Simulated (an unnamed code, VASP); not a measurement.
One calculation of Yb, two programs

File INCAR:

```
PREC = Accurate ; ENCUT = 520
EDIFF = 1E-6 ; ISMEAR = -1
SIGMA = 0.1 ; LREAL = False
LASPH = True ; NELM = 150
ALGO = Normal ; ISIF = 2
LWAVE = False ; LCHARG = False
ISPIN = 2 ; MAGMOM = 1 1
LORBIT = 11 ; LMAXMIX = 6
LDAU = True ; LDAUTYPE = 2
LDAUL = 3 ; LDAUU = 5.6
LDAUJ = 0 ; LDAUPRINT = 1
GGA = CA ; NBANDS = 35
```

KPOINTS

```
regular mesh
0
Gamma
  7 7 4
```

The input POSCAR:

```
Yb
1.0
    3.8798991500      0.0000000000      0.0000000000
   -1.9399495700      3.3600912300      0.0000000000
    0.0000000000      0.0000000000      6.3859000000
Yb
2
Direct
    0.3333333300      0.6666666700      0.2500000000
    0.6666666700      0.3333333300      0.7500000000
```

Input for the unnamed code:

```yaml
crystal:
  lattice:
    - [3.87989915, 0.0, 0.0]
    - [-1.93994957, 3.36009123, 0.0]
    - [0.0, 0.0, 6.3859]
  atoms:
    - { symbol: Yb, position: [0.33333333, 0.66666667, 0.25], spin: 1.0 }
    - { symbol: Yb, position: [0.66666667, 0.33333333, 0.75], spin: 1.0 }
magnetization:
  spin_polarized: true
hamiltonian:
  xc: lda
  pseudopotentials: { kind: paw }
  hubbard: { sites: [{ species: Yb, l: f, u_eff: 5.6 }] }
basis:
  ecutwfc: 420
kpoints:
  mp_grid: { grid: [7, 7, 4] }
scf:
  occupations: { method: fermi_dirac, width: 0.1 }
output:
  forces: true
  stress: true
```

Alike in both runs: task single point; functional LDA; k mesh 7 × 7 × 4; occupations fermi-dirac, width 0.1 eV; collinear spin; Hubbard terms Yb f U = 5.6 eV.

|  | VASP | unnamed code |
| --- | --- | --- |
| version | VASP 6.6.1 | unnamed code |
| potentials or method | VASP PAW PBE potentials, release 64 (Yb) | PAW, plane waves, scalar-relativistic |
| plane-wave cutoff (eV) | 520 | 420 |
| valence electrons in the cell | 48 | 48 |

```csv
,VASP,unnamed code,unnamed code less VASP
pressure (GPa),-2.7,-2.7,+0.01
"traceless stress, the component that is largest in VASP (GPa)",0.07,0.06,-0.011
net moment per atom (μB),0.00,0.00,0.000
```

VASP's potentials were made for PBE, not for LDA. LDA's correlation is that of Perdew and Zunger in VASP and of Perdew and Wang (1992) in the unnamed code. The programs project onto different local orbitals, so the same U acts differently, and such runs can settle in different states. The unnamed code's warnings: filled band counts differ across k points.

Spin-orbit coupling is off throughout.
